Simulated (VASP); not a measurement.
# Te2Mo in VASP: single point with PBEsol

Aim: the single point of Te2Mo with PBEsol.

Everything below comes from runs of VASP 6.6.1. Logs are shortened: lines on timing, memory, paths and dates and some standing lists are left out, and cuts for length are marked.

## Step 1: The cell of the first run

The cell holds a sheet with vacuum, 3 atoms: a = 3.491 Å, b = 3.491 Å, c = 31.040 Å, α = 90.00°, β = 90.00°, γ = 120.00°.

## Step 2: Single point, PBEsol

INCAR

```
ALGO = Normal
DIPOL = 0.5 0.5 0.284
EDIFF = 1E-6
ENCUT = 400
GGA = PS
GGA_COMPAT = False
IDIPOL = 3
ISIF = 2
ISMEAR = 0
LASPH = True
LCHARG = False
LDIPOL = True
LREAL = False
LWAVE = False
NBANDS = 20
NELM = 120
NELMDL = -8
PREC = Accurate
SIGMA = 0.03
```

KPOINTS

```
k-points
0
Gamma
  12 12 1
```

POSCAR

```
Te2Mo
1.0
    3.4910014595      0.0000000000      0.0000000000
   -1.7455007297      3.0232959486      0.0000000000
    0.0000000000      0.0000000000     31.0400000020
Te Mo
2 1
Direct
    0.6666666667      0.3333333333      0.2257304242
    0.6666666667      0.3333333333      0.3419242149
    0.3333333333      0.6666666667      0.2838273196
```

Potentials or basis: VASP PAW PBE potentials, release 64 (Te, Mo_sv).

On the command line:

```console
$ cat potpaw_PBE.64/Te/POTCAR potpaw_PBE.64/Mo_sv/POTCAR > POTCAR
$ mpirun -np 1 vasp_std > vasp.out
```

OUTCAR:

```text
EDIFF = 1E-6
   ENCUT = 400
   GGA = PS
   ISIF = 2
   ISMEAR = 0
   LASPH = True
   LREAL = False
   NELM = 120
   NELMDL = -8
   PREC = Accurate

 ion  position               nearest neighbor table
   1  0.667  0.333  0.226-   3 2.70   3 2.70   3 2.70   2 3.61
   2  0.667  0.333  0.342-   3 2.70   3 2.70   3 2.70   1 3.61
   3  0.333  0.667  0.284-   2 2.70   2 2.70   2 2.70   1 2.70   1 2.70   1 2.70

  LATTYP: Found a hexagonal cell.
 ALAT       =     3.4910014595
 C/A-ratio  =     8.8914314022

  Lattice vectors:

 A1 = (   3.4910014595,   0.0000000000,   0.0000000000)
 A2 = (  -1.7455007297,   3.0232959486,   0.0000000000)
 A3 = (   0.0000000000,   0.0000000000,  31.0400000020)

Analysis of symmetry for initial positions (statically):
=====================================================================
 Subroutine PRICEL returns:
 Original cell was already a primitive cell.

 Routine SETGRP: Setting up the symmetry group for a
 hexagonal supercell.

 Subroutine GETGRP returns: Found 12 space group operations
 (whereof  6 operations were pure point group operations)
 out of a pool of 24 trial point group operations.

The static configuration has the point symmetry C_3v.
 The point group associated with its full space group is D_3h.

Analysis of symmetry for dynamics (positions and initial velocities):
=====================================================================
 Subroutine PRICEL returns:
 Original cell was already a primitive cell.

 Routine SETGRP: Setting up the symmetry group for a
 hexagonal supercell.

 Subroutine GETGRP returns: Found 12 space group operations
 (whereof  6 operations were pure point group operations)
 out of a pool of 24 trial point group operations.

The dynamic configuration has the point symmetry C_3v.
 The point group associated with its full space group is D_3h.

 Subroutine INISYM returns: Found 12 space group operations
 (whereof  6 operations are pure point group operations),
 and found     1 'primitive' translations

----------------------------------------------------------------------------------------

                                     Primitive cell

  volume of cell :     327.6064

  direct lattice vectors                    reciprocal lattice vectors
     3.491001460  0.000000000  0.000000000     0.286450754  0.165382420  0.000000000
    -1.745500730  3.023295949  0.000000000     0.000000000  0.330764840  0.000000000
     0.000000000  0.000000000 31.040000002     0.000000000  0.000000000  0.032216495

  length of vectors
     3.491001460  3.491001459 31.040000002     0.330764840  0.330764840  0.032216495

  position of ions in fractional coordinates (direct lattice)
     0.666666667  0.333333333  0.225730424
     0.666666667  0.333333333  0.341924215
     0.333333333  0.666666667  0.283827320

  ion indices of the primitive-cell ions
   primitive index   ion index
                 1           1
                 2           2
                 3           3

----------------------------------------------------------------------------------------

 KPOINTS: k-points

Automatic generation of k-mesh.
 Grid dimensions read from file:
 generate k-points for:   12   12    1

 Generating k-lattice:

  Cartesian coordinates                     Fractional coordinates (reciprocal lattice)
     0.023870896  0.013781868  0.000000000     0.083333333  0.000000000  0.000000000
     0.000000000  0.027563737  0.000000000     0.000000000  0.083333333  0.000000000
     0.000000000  0.000000000  0.032216495     0.000000000  0.000000000  1.000000000

  Length of vectors
     0.027563737  0.027563737  0.032216495

  Shift w.r.t. Gamma in fractional coordinates (k-lattice)
     0.000000000  0.000000000  0.000000000

 Subroutine IBZKPT returns following result:
 ===========================================

 Found     19 irreducible k-points:

 Following reciprocal coordinates:
            Coordinates               Weight
  0.000000  0.000000  0.000000      1.000000
  0.083333  0.000000  0.000000      6.000000
  0.166667  0.000000  0.000000      6.000000
  0.250000  0.000000  0.000000      6.000000
  0.333333 -0.000000  0.000000      6.000000
  0.416667  0.000000  0.000000      6.000000
[... 11 lines left out ...]
  0.333333  0.250000  0.000000     12.000000
  0.333333  0.333333  0.000000      2.000000
   k-points           NKPTS =     19   k-points in BZ     NKDIM =     19   number of bands    NBANDS=     20
   number of dos      NEDOS =    301   number of ions     NIONS =      3
   total plane-waves  NPLWV = 120960
   dimension x,y,z NGX =    24 NGY =   24 NGZ =  210
   dimension x,y,z NGXF=    48 NGYF=   48 NGZF=  420
   ions per type =               2   1
   NGX,Y,Z   is equivalent  to a cutoff of  11.43, 11.43, 11.25 a.u.
   NGXF,Y,Z  is equivalent  to a cutoff of  22.86, 22.86, 22.49 a.u.
 SYSTEM =  unknown system
   PREC   = accura    normal or accurate (medium, high low for compatibility)
   ISTART =      0    job   : 0-new  1-cont  2-samecut
   ICHARG =      2    charge: 1-file 2-atom 10-const
   ISPIN  =      1    spin polarized calculation?
   LNONCOLLINEAR =      F non collinear calculations
   LSORBIT =      F    spin-orbit coupling
   LASPH  =      T    aspherical Exc in radial PAW
   ENCUT  =  400.0 eV  29.40 Ry    5.42 a.u.   5.69  5.69 50.62*2*pi/ulx,y,z
   NELM   =    120;   NELMIN=  2; NELMDL= -8     # of ELM steps
   EDIFF  = 0.1E-05   stopping-criterion for ELM
   LREAL  =      F    real-space projection
   EDIFFG = 0.1E-04   stopping-criterion for IOM
   NSW    =      0    number of steps for IOM
   IBRION =     -1    ionic relax: 0-MD 1-quasi-New 2-CG
   NFREE  =      0    steps in history (QN), initial steepest desc. (CG)
   ISIF   =      2    stress and relaxation
   ISYM   =      2    0-nonsym 1-usesym 2-fastsym
   POTIM  = 0.5000    time-step for ionic-motion
   TEBEG  =    0.0;   TEEND  =   0.0 temperature during run
   PSTRESS=    0.0 pullay stress
   NELECT =      26.0000    total number of electrons
   NUPDOWN=      -1.0000    fix difference up-down
   EMIN   =  10.00;   EMAX   =-10.00  energy-range for DOS
   EFERMI =   0.00;   METHOD = LEGACY
   ISMEAR =     0;   SIGMA  =   0.03  broadening in eV -4-tet -1-fermi 0-gaus
   EFERMI_NEDOS =   21; number of points for ismear=-14 and -15
   IALGO  =     38    algorithm
   IMIX   =      4    mixing-type and parameters
     AMIX     =   0.40;   BMIX     =  1.00
     AMIX_MAG =   1.60;   BMIX_MAG =  1.00
  volume/ion in A,a.u.               =     109.20       736.93
  Fermi-wavevector in a.u.,A,eV,Ry     =   0.703529  1.329476  6.734239  0.494953
  Thomas-Fermi vector in A             =   1.788524
   LORBIT       =      0    0 simple, 1 ext, 2 COOP (PROOUT), +10 PAW based schemes
   GGA     = PS    functional components
   LHFCALC =     F    Hartree Fock is set to
   AEXX    =    0.0000 exact exchange contribution
   IVDW    =     0    specifies the selected vdW correction
   LEPSILON=     F    determine dielectric tensor
   LRPA    =     F    only Hartree local field effects (RPA)
 non-spin polarized calculation
 Gauss-broadening in eV      SIGMA  =   0.03
  energy-cutoff  :      400.00
  volume of cell :      327.61
 maximum number of plane-waves:      5988
 NGX is ok and might be reduce to    24

 dipolmoment           0.000000      0.000000     -0.000005 electrons x Angstroem

 number of electron      26.0000005 magnetization

 dipolmoment           0.000000      0.000000      0.000001 electrons x Angstroem

 Free energy of the ion-electron system (eV)
  ---------------------------------------------------
  ext. energy  EPLUGINS =         0.00000000
  ---------------------------------------------------
  free energy    TOTEN  =       -19.61334799 eV

  energy without entropy =      -19.61334799  energy(sigma->0) =      -19.61334799

 E-fermi :  -1.6796     XC(G=0):  -2.7535

 val. band max:       -2.0132471315   @ k =   0.3333   0.3333   0.0000
 cond. band min:      -0.8112305636   @ k =   0.3333   0.3333   0.0000
 fundamental gap:      1.2020165680
 Fermi energy:        -1.6795815978

 k-point     1 :       0.0000    0.0000    0.0000
  band No.  band energies     occupation
      1     -62.5366      2.00000
      2     -36.7552      2.00000
      3     -36.5999      2.00000
      4     -36.5999      2.00000
      5     -14.7961      2.00000
      6     -13.8220      2.00000
[... 12 lines left out ...]
     19       2.5658      0.00000
     20       2.9783      0.00000

 k-point     2 :       0.0833    0.0000    0.0000
  band No.  band energies     occupation
      1     -62.5359      2.00000
      2     -36.7531      2.00000
      3     -36.6096      2.00000
      4     -36.6021      2.00000
      5     -14.6949      2.00000
      6     -13.7517      2.00000
[... 12 lines left out ...]
     19       2.6857      0.00000
     20       3.0967      0.00000

 k-point     3 :       0.1667    0.0000    0.0000
  band No.  band energies     occupation
      1     -62.5339      2.00000
      2     -36.7471      2.00000
      3     -36.6361      2.00000
      4     -36.6083      2.00000
      5     -14.4004      2.00000
      6     -13.5473      2.00000
[... 12 lines left out ...]
     19       3.0331      0.00000
     20       3.4368      0.00000

 k-point     4 :       0.2500    0.0000    0.0000
  band No.  band energies     occupation
      1     -62.5311      2.00000
      2     -36.7391      2.00000
      3     -36.6721      2.00000
      4     -36.6167      2.00000
      5     -13.9434      2.00000
      6     -13.2324      2.00000
[... 314 lines left out ...]
 k-point    18 :       0.3333    0.2500    0.0000
  band No.  band energies     occupation
      1     -62.5245      2.00000
      2     -36.7200      2.00000
      3     -36.7187      2.00000
      4     -36.6740      2.00000
      5     -12.4341      2.00000
      6     -12.2144      2.00000
[... 12 lines left out ...]
     19       3.9983      0.00000
     20       5.1497      0.00000

 k-point    19 :       0.3333    0.3333    0.0000
  band No.  band energies     occupation
      1     -62.5242      2.00000
      2     -36.7189      2.00000
      3     -36.7085      2.00000
      4     -36.6900      2.00000
      5     -12.3275      2.00000
      6     -12.1397      2.00000
[... 12 lines left out ...]
     19       3.1575      0.00000
     20       5.3495      0.00000

------------------------ aborting loop because EDIFF is reached ----------------------------------------

 vacuum level on the upper side and lower side of the slab       (xc-potential included)        -0.008        -0.008

  FORCE on cell =-STRESS in cart. coord.  units (eV):
  Direction    XX          YY          ZZ          XY          YZ          ZX
  --------------------------------------------------------------------------------------
  -------------------------------------------------------------------------------------
  Total       -0.0382287     -0.0382287      0.0148414     -0.0000000      0.0000000     -0.0000000
  in kB       -0.1869595     -0.1869595      0.0725829     -0.0000000      0.0000000     -0.0000000
  external PRESSURE =      -0.1004454 kB  Pullay stress =       0.0000000 kB

 VOLUME and BASIS-vectors are now :
 -----------------------------------------------------------------------------
  energy-cutoff  :      400.00
  volume of cell :      327.61
      direct lattice vectors                 reciprocal lattice vectors
     3.491001460  0.000000000  0.000000000     0.286450754  0.165382420  0.000000000
    -1.745500730  3.023295949  0.000000000     0.000000000  0.330764840  0.000000000
     0.000000000  0.000000000 31.040000002     0.000000000  0.000000000  0.032216495

 POSITION                                       TOTAL-FORCE (eV/Angst)
 -----------------------------------------------------------------------------------
      1.74550      1.00777      7.00667        -0.000000      0.000000     -0.032693
      1.74550      1.00777     10.61333        -0.000000      0.000000      0.032693
     -0.00000      2.01553      8.81000         0.000000     -0.000000     -0.000000
 -----------------------------------------------------------------------------------
    total drift:                                0.000000     -0.000000     -0.000063

  FREE ENERGIE OF THE ION-ELECTRON SYSTEM (eV)
  ---------------------------------------------------
  free  energy   TOTEN  =       -19.6133479932 eV

  energy  without entropy=      -19.6133479932  energy(sigma->0) =      -19.61334799

 vacuum level on the upper side and lower side of the slab         2.919         2.919
```

Wall time 2.5 min (1 thread of Intel Xeon 8481C, shared host); peak memory 0.38 GiB.

What came out:

```yaml
Free_energy: -19.6133 eV
Largest_force: 0.033 eV/Å
Band_gap_on_the_k_mesh: 1.20 eV
```

Forces on the atoms (eV/Å):
```
Te   0.000  0.000 -0.033
Te   0.000  0.000  0.033
Mo   0.000  0.000  0.000
```

Levels at points of the mesh, in eV from the valence-band top:
```csv
k point,band 10,band 11,band 12,band 13,band 14,band 15,band 16,band 17
"(0.00, 0.00, 0.00)",-1.64,-0.83,-0.83,-0.56,3.29,3.29,3.59,3.59
"(0.50, 0.00, 0.00)",-2.30,-1.68,-0.78,-0.19,1.54,1.84,3.38,3.84
```

Caveat: the PAW data sets were made with another functional, which shifts forces and pressure a little; spin-orbit coupling is left out, which moves the levels of the heavy elements.
